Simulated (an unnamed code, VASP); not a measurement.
**One calculation of GeP5, two programs**

```xyz
6
Lattice="0.0000 3.8176 3.8176 3.8176 0.0000 3.8176 3.8176 3.8176 0.0000" Properties=species:S:1:pos:R:3 pbc="T T T"
Ge    0.0000    0.0000    0.0000
P     5.7264    5.7264    5.7264
P     4.7720    4.7720    2.8632
P     4.7720    2.8632    4.7720
P     2.8632    4.7720    4.7720
P     2.8632    2.8632    2.8632
```

Change from the starting cell: species swapped into the CaAu5 type (F-43m, No. 216).

Alike in both runs: task single point; functional PBE; k mesh 4 × 4 × 4; occupations gaussian, width 0.1 eV; no spin polarisation.

|  | VASP | unnamed code |
| --- | --- | --- |
| version | VASP 6.6.1 | unnamed code |
| potentials or method | VASP PAW PBE potentials, release 64 (Ge_d, P) | scalar-relativistic, plane waves, PAW |
| plane-wave cutoff (eV) | 520 | 420 |
| valence electrons in the cell | 39 | 39 |

The unnamed code gave:

```
gap on the k mesh at the Fermi level (eV) : none
pressure (GPa)                            : -10.0
```

**Question.** Which values does VASP return?

**Answer.** gap on the k mesh at the Fermi level (eV): none; pressure (GPa): -10.1.

A gap of «none» marks a metal or a gap that the smearing closes. The functional is the same, so the differences come from potentials, cutoffs and numerics.

Cost of the runs:

- unnamed code: 5.1 s of wall time on 1 thread of an Intel Xeon at 2.5 GHz (Skylake/Cascade Lake), started by `dft run input.yaml --threads 1 --pin off --max-ram 2560MiB --backend cpu --events-out ev --progress --plain --runs-dir out`.

Each run was timed once on a shared host, so it is rough. A run may also have computed things that aren't shown. The unnamed code was a development build.
